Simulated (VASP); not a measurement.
# In3Se2 (I4/mmm) in VASP: single point with PBE

Aim: the single point of In3Se2 with PBE.

All numbers are computed with VASP 6.6.1; they aren't measurements. Logs are shortened: lines on timing, memory, paths and dates and some standing lists are left out, and cuts for length are marked.

## Step 1: The cell of the first run

Symmetry: I4/mmm, No. 139, tetragonal system. The conventional cell has a = 5.554 Å, b = 5.554 Å, c = 9.508 Å, α = 90.00°, β = 90.00°, γ = 90.00°. Within 3.7 Å of In (site symmetry 4/mmm) lie 4 Se at 2.78 Å and 2 In at 3.16 Å. In (site symmetry 4mm) has 10 In at 3.16 to 4.24 Å and 8 Se at 3.20 to 4.21 Å within 4.3 Å. Se (site symmetry mmm) has 6 In at 2.78 to 3.20 Å within 3.7 Å.

The cell was generated, and may not be a known phase.

## Step 2: Single point, PBE

INCAR reads:

```
PREC = Accurate
ENCUT = 500
EDIFF = 1E-6
ISMEAR = 0
SIGMA = 0.1
LREAL = F
LASPH = T
NELM = 120
ALGO = Normal
ISIF = 2
LWAVE = F
LCHARG = F
GGA = PE
NBANDS = 34
GGA_COMPAT = F
```

KPOINTS reads:

```
regular mesh
0
Gamma
  4 4 4
```

POSCAR reads:

```
In3Se2
1.0
   -2.7771331249      2.7771331249      4.7541239982
    2.7771331249     -2.7771331249      4.7541239982
    2.7771331249      2.7771331249     -4.7541239982
In Se
3 2
Direct
    0.0000000000      0.0000000000      0.0000000000
    0.3321815849      0.3321815849      0.0000000000
    0.6678184151      0.6678184151      0.0000000000
    0.5000000000      0.0000000000      0.5000000000
    0.0000000000      0.5000000000      0.5000000000
```

Potentials or basis: VASP PAW PBE potentials, release 64 (In_d, Se).

Command:

```console
$ cat potpaw_PBE.64/In_d/POTCAR potpaw_PBE.64/Se/POTCAR > POTCAR
$ mpirun -np 1 vasp_std > vasp.out
```

OUTCAR:

```text
PREC = Accurate
   ENCUT = 500
   EDIFF = 1E-6
   ISMEAR = 0
   LREAL = F
   LASPH = T
   NELM = 120
   ISIF = 2
   GGA = PE

 ion  position               nearest neighbor table
   1  0.000  0.000  0.000-   4 2.78   5 2.78   5 2.78   4 2.78   2 3.16   3 3.16
   2  0.332  0.332  0.000-   1 3.16   3 3.19   5 3.20   4 3.20   4 3.20   5 3.20
   3  0.668  0.668  0.000-   1 3.16   2 3.19   4 3.20   5 3.20   4 3.20   5 3.20
   4  0.500  0.000  0.500-   1 2.78   1 2.78   2 3.20   3 3.20   2 3.20   3 3.20
   5  0.000  0.500  0.500-   1 2.78   1 2.78   3 3.20   2 3.20   2 3.20   3 3.20

  LATTYP: Found a body centered tetragonal cell.
 ALAT       =     5.5542662498
 C/A-ratio  =     1.7118819244

  Lattice vectors:

 A1 = (  -2.7771331249,   2.7771331249,   4.7541239982)
 A2 = (   2.7771331249,  -2.7771331249,   4.7541239982)
 A3 = (   2.7771331249,   2.7771331249,  -4.7541239982)

Analysis of symmetry for initial positions (statically):
=====================================================================
 Subroutine PRICEL returns:
 Original cell was already a primitive cell.

 Routine SETGRP: Setting up the symmetry group for a
 body centered tetragonal supercell.

 Subroutine GETGRP returns: Found 16 space group operations
 (whereof 16 operations were pure point group operations)
 out of a pool of 16 trial point group operations.

The static configuration has the point symmetry D_4h.

Analysis of symmetry for dynamics (positions and initial velocities):
=====================================================================
 Subroutine PRICEL returns:
 Original cell was already a primitive cell.

 Routine SETGRP: Setting up the symmetry group for a
 body centered tetragonal supercell.

 Subroutine GETGRP returns: Found 16 space group operations
 (whereof 16 operations were pure point group operations)
 out of a pool of 16 trial point group operations.

The dynamic configuration has the point symmetry D_4h.

 Subroutine INISYM returns: Found 16 space group operations
 (whereof 16 operations are pure point group operations),
 and found     1 'primitive' translations

----------------------------------------------------------------------------------------

                                     Primitive cell

  volume of cell :     146.6641

  direct lattice vectors                    reciprocal lattice vectors
    -2.777133125  2.777133125  4.754123998     0.000000000  0.180041783  0.105171847
     2.777133125 -2.777133125  4.754123998     0.180041783  0.000000000  0.105171847
     2.777133125  2.777133125 -4.754123998     0.180041783  0.180041783  0.000000000

  length of vectors
     6.166573747  6.166573747  6.166573747     0.208509379  0.208509379  0.254617532

  position of ions in fractional coordinates (direct lattice)
     0.000000000  0.000000000  0.000000000
     0.332181585  0.332181585  0.000000000
     0.667818415  0.667818415  0.000000000
     0.500000000  0.000000000  0.500000000
     0.000000000  0.500000000  0.500000000

  ion indices of the primitive-cell ions
   primitive index   ion index
                 1           1
                 2           2
                 3           3
                 4           4
                 5           5

----------------------------------------------------------------------------------------

 KPOINTS: regular mesh

Automatic generation of k-mesh.
 Grid dimensions read from file:
 generate k-points for:    4    4    4

 Generating k-lattice:

  Cartesian coordinates                     Fractional coordinates (reciprocal lattice)
     0.000000000  0.045010446  0.026292962     0.250000000 -0.000000000  0.000000000
     0.045010446  0.000000000  0.026292962    -0.000000000  0.250000000  0.000000000
     0.045010446  0.045010446  0.000000000     0.000000000  0.000000000  0.250000000

  Length of vectors
     0.052127345  0.052127345  0.063654383

  Shift w.r.t. Gamma in fractional coordinates (k-lattice)
     0.000000000  0.000000000  0.000000000

 Subroutine IBZKPT returns following result:
 ===========================================

 Found     13 irreducible k-points:

 Following reciprocal coordinates:
            Coordinates               Weight
  0.000000  0.000000  0.000000      1.000000
  0.250000  0.000000 -0.000000      8.000000
  0.500000  0.000000 -0.000000      4.000000
  0.250000  0.250000 -0.000000      8.000000
  0.500000  0.250000  0.000000     16.000000
 -0.250000  0.250000  0.000000      4.000000
  0.500000  0.500000 -0.000000      2.000000
  0.250000  0.250000  0.250000      2.000000
 -0.250000  0.250000  0.250000      4.000000
  0.500000  0.500000  0.250000      4.000000
 -0.250000  0.500000  0.250000      8.000000
 -0.250000 -0.250000  0.250000      2.000000
  0.500000  0.500000  0.500000      1.000000
   k-points           NKPTS =     13   k-points in BZ     NKDIM =     13   number of bands    NBANDS=     34
   number of dos      NEDOS =    301   number of ions     NIONS =      5
   total plane-waves  NPLWV = 110592
   dimension x,y,z NGX =    48 NGY =   48 NGZ =   48
   dimension x,y,z NGXF=    96 NGYF=   96 NGZF=   96
   ions per type =               3   2
   NGX,Y,Z   is equivalent  to a cutoff of  12.94, 12.94, 12.94 a.u.
   NGXF,Y,Z  is equivalent  to a cutoff of  25.88, 25.88, 25.88 a.u.
 SYSTEM =  unknown system
   PREC   = accura    normal or accurate (medium, high low for compatibility)
   ISTART =      0    job   : 0-new  1-cont  2-samecut
   ICHARG =      2    charge: 1-file 2-atom 10-const
   ISPIN  =      1    spin polarized calculation?
   LNONCOLLINEAR =      F non collinear calculations
   LSORBIT =      F    spin-orbit coupling
   LASPH  =      T    aspherical Exc in radial PAW
   ENCUT  =  500.0 eV  36.75 Ry    6.06 a.u.  11.24 11.24 11.24*2*pi/ulx,y,z
   NELM   =    120;   NELMIN=  2; NELMDL= -5     # of ELM steps
   EDIFF  = 0.1E-05   stopping-criterion for ELM
   LREAL  =      F    real-space projection
   EDIFFG = 0.1E-04   stopping-criterion for IOM
   NSW    =      0    number of steps for IOM
   IBRION =     -1    ionic relax: 0-MD 1-quasi-New 2-CG
   NFREE  =      0    steps in history (QN), initial steepest desc. (CG)
   ISIF   =      2    stress and relaxation
   ISYM   =      2    0-nonsym 1-usesym 2-fastsym
   POTIM  = 0.5000    time-step for ionic-motion
   TEBEG  =    0.0;   TEEND  =   0.0 temperature during run
   PSTRESS=    0.0 pullay stress
   NELECT =      51.0000    total number of electrons
   NUPDOWN=      -1.0000    fix difference up-down
   EMIN   =  10.00;   EMAX   =-10.00  energy-range for DOS
   EFERMI =   0.00;   METHOD = LEGACY
   ISMEAR =     0;   SIGMA  =   0.10  broadening in eV -4-tet -1-fermi 0-gaus
   EFERMI_NEDOS =   21; number of points for ismear=-14 and -15
   IALGO  =     38    algorithm
   IMIX   =      4    mixing-type and parameters
     AMIX     =   0.40;   BMIX     =  1.00
     AMIX_MAG =   1.60;   BMIX_MAG =  1.00
  volume/ion in A,a.u.               =      29.33       197.95
  Fermi-wavevector in a.u.,A,eV,Ry     =   1.151216  2.175483 18.031787  1.325299
  Thomas-Fermi vector in A             =   2.287875
   LORBIT       =      0    0 simple, 1 ext, 2 COOP (PROOUT), +10 PAW based schemes
   GGA     = PE    functional components
   LHFCALC =     F    Hartree Fock is set to
   AEXX    =    0.0000 exact exchange contribution
   IVDW    =     0    specifies the selected vdW correction
   LEPSILON=     F    determine dielectric tensor
   LRPA    =     F    only Hartree local field effects (RPA)
 non-spin polarized calculation
 Gauss-broadening in eV      SIGMA  =   0.10
  energy-cutoff  :      500.00
  volume of cell :      146.66
 maximum number of plane-waves:      3753
 NGX is ok and might be reduce to    48

 number of electron      50.9999999 magnetization

 Free energy of the ion-electron system (eV)
  ---------------------------------------------------
  ext. energy  EPLUGINS =         0.00000000
  ---------------------------------------------------
  free energy    TOTEN  =       -16.06672278 eV

  energy without entropy =      -16.06298183  energy(sigma->0) =      -16.06485231

 E-fermi :   4.8624     XC(G=0):  -9.1668

 val. band max:        4.7463416824   @ k =  -0.2500   0.5000   0.2500
 cond. band min:       4.9552829639   @ k =   0.5000   0.5000   0.2500
 fundamental gap:      0.2089412816
 Fermi energy:         4.8624169678

 k-point     1 :       0.0000    0.0000    0.0000
  band No.  band energies     occupation
      1     -10.1270      2.00000
      2     -10.1265      2.00000
      3      -9.8592      2.00000
      4      -9.8592      2.00000
      5      -9.8484      2.00000
      6      -9.8484      2.00000
[... 26 lines left out ...]
     33      10.2876      0.00000
     34      12.9170      0.00000

 k-point     2 :       0.2500    0.0000   -0.0000
  band No.  band energies     occupation
      1     -10.1187      2.00000
      2     -10.0651      2.00000
      3      -9.8970      2.00000
      4      -9.8924      2.00000
      5      -9.8720      2.00000
      6      -9.8323      2.00000
[... 26 lines left out ...]
     33      10.8378      0.00000
     34      11.1519      0.00000

 k-point     3 :       0.5000    0.0000   -0.0000
  band No.  band energies     occupation
      1     -10.1109      2.00000
      2      -9.9750      2.00000
      3      -9.9392      2.00000
      4      -9.9087      2.00000
      5      -9.8991      2.00000
      6      -9.8310      2.00000
[... 26 lines left out ...]
     33      10.3536      0.00000
     34      10.4717      0.00000

 k-point     4 :       0.2500    0.2500   -0.0000
  band No.  band energies     occupation
      1     -10.0465      2.00000
      2     -10.0412      2.00000
      3      -9.9391      2.00000
      4      -9.9142      2.00000
      5      -9.8995      2.00000
      6      -9.8211      2.00000
[... 26 lines left out ...]
     33      10.0303      0.00000
     34      10.4125      0.00000

 k-point     5 :       0.5000    0.2500    0.0000
  band No.  band energies     occupation
      1     -10.0769      2.00000
      2      -9.9890      2.00000
      3      -9.9052      2.00000
      4      -9.8911      2.00000
      5      -9.8610      2.00000
      6      -9.8309      2.00000
[... 26 lines left out ...]
     33       9.6390      0.00000
     34      10.6502      0.00000

 k-point     6 :      -0.2500    0.2500    0.0000
  band No.  band energies     occupation
      1     -10.1041      2.00000
      2     -10.0414      2.00000
      3      -9.8801      2.00000
      4      -9.8699      2.00000
      5      -9.8604      2.00000
      6      -9.8492      2.00000
[... 26 lines left out ...]
     33      10.4694      0.00000
     34      11.1044      0.00000

 k-point     7 :       0.5000    0.5000   -0.0000
  band No.  band energies     occupation
      1     -10.0850      2.00000
      2      -9.9068      2.00000
      3      -9.8932      2.00000
      4      -9.8754      2.00000
      5      -9.8717      2.00000
      6      -9.8604      2.00000
[... 26 lines left out ...]
     33       8.5629      0.00000
     34      10.4028      0.00000

 k-point     8 :       0.2500    0.2500    0.2500
  band No.  band energies     occupation
      1     -10.0021      2.00000
      2      -9.9382      2.00000
      3      -9.9240      2.00000
      4      -9.9240      2.00000
      5      -9.9067      2.00000
      6      -9.8045      2.00000
[... 26 lines left out ...]
     33       9.3571      0.00000
     34      10.2305      0.00000

 k-point     9 :      -0.2500    0.2500    0.2500
  band No.  band energies     occupation
      1     -10.1335      2.00000
      2     -10.0308      2.00000
      3      -9.8701      2.00000
      4      -9.8690      2.00000
      5      -9.8618      2.00000
      6      -9.8614      2.00000
[... 26 lines left out ...]
     33       9.0035      0.00000
     34      11.2115      0.00000

 k-point    10 :       0.5000    0.5000    0.2500
  band No.  band energies     occupation
      1     -10.1045      2.00000
      2     -10.0495      2.00000
      3      -9.8969      2.00000
      4      -9.8695      2.00000
      5      -9.8685      2.00000
      6      -9.8501      2.00000
[... 26 lines left out ...]
     33      10.5412      0.00000
     34      10.5513      0.00000

 k-point    11 :      -0.2500    0.5000    0.2500
  band No.  band energies     occupation
      1     -10.1236      2.00000
      2     -10.0698      2.00000
      3      -9.9078      2.00000
      4      -9.8946      2.00000
      5      -9.8770      2.00000
      6      -9.8299      2.00000
[... 26 lines left out ...]
     33      10.5246      0.00000
     34      10.8586      0.00000

 k-point    12 :      -0.2500   -0.2500    0.2500
  band No.  band energies     occupation
      1     -10.1390      2.00000
      2     -10.0735      2.00000
      3      -9.9396      2.00000
      4      -9.9013      2.00000
      5      -9.9013      2.00000
      6      -9.8341      2.00000
[... 26 lines left out ...]
     33       9.6500      0.00000
     34      11.4048      0.00000

 k-point    13 :       0.5000    0.5000    0.5000
  band No.  band energies     occupation
      1     -10.1506      2.00000
      2     -10.1246      2.00000
      3      -9.8664      2.00000
      4      -9.8664      2.00000
      5      -9.8506      2.00000
      6      -9.8506      2.00000
[... 26 lines left out ...]
     33       9.9351      0.00000
     34      10.1183      0.00000

------------------------ aborting loop because EDIFF is reached ----------------------------------------

  FORCE on cell =-STRESS in cart. coord.  units (eV):
  Direction    XX          YY          ZZ          XY          YZ          ZX
  --------------------------------------------------------------------------------------
  -------------------------------------------------------------------------------------
  Total        0.0369490      0.0369490      0.4394595      0.0000000      0.0000000      0.0000000
  in kB        0.4036354      0.4036354      4.8007111      0.0000000      0.0000000      0.0000000
  external PRESSURE =       1.8693273 kB  Pullay stress =       0.0000000 kB

 VOLUME and BASIS-vectors are now :
 -----------------------------------------------------------------------------
  energy-cutoff  :      500.00
  volume of cell :      146.66
      direct lattice vectors                 reciprocal lattice vectors
    -2.777133125  2.777133125  4.754123998     0.000000000  0.180041783  0.105171847
     2.777133125 -2.777133125  4.754123998     0.180041783  0.000000000  0.105171847
     2.777133125  2.777133125 -4.754123998     0.180041783  0.180041783  0.000000000

 POSITION                                       TOTAL-FORCE (eV/Angst)
 -----------------------------------------------------------------------------------
      0.00000      0.00000      0.00000        -0.000000     -0.000000      0.000000
      0.00000      0.00000      3.15846         0.000000      0.000000     -0.018283
      0.00000      0.00000      6.34978         0.000000      0.000000      0.018283
      0.00000      2.77713      0.00000        -0.000000     -0.000000     -0.000000
      2.77713      0.00000      0.00000        -0.000000     -0.000000      0.000000
 -----------------------------------------------------------------------------------
    total drift:                               -0.000000      0.000000     -0.000000

  FREE ENERGIE OF THE ION-ELECTRON SYSTEM (eV)
  ---------------------------------------------------
  free  energy   TOTEN  =       -16.0667227818 eV

  energy  without entropy=      -16.0629818300  energy(sigma->0) =      -16.06485231
```

Run time: 94 s. Hardware: 1 thread of Intel Xeon 8481C, shared host; peak memory 0.33 GiB.

Results:

```
Free energy            : -16.0667 eV
Pressure               : 0.2 GPa
Largest force          : 0.018 eV/Å
Band gap on the k mesh : zero (an odd number of electrons rules out a gap without spin polarisation)
```

Forces on the atoms (eV/Å):
```
In   0.000  0.000  0.000
In   0.000  0.000 -0.018
In   0.000  0.000  0.018
Se   0.000  0.000  0.000
Se   0.000  0.000  0.000
```

Caveat: spin-orbit coupling is left out, which moves the levels of the heavy elements.

The gap in the log of VASP goes by the Fermi energy; the results here count the filled bands.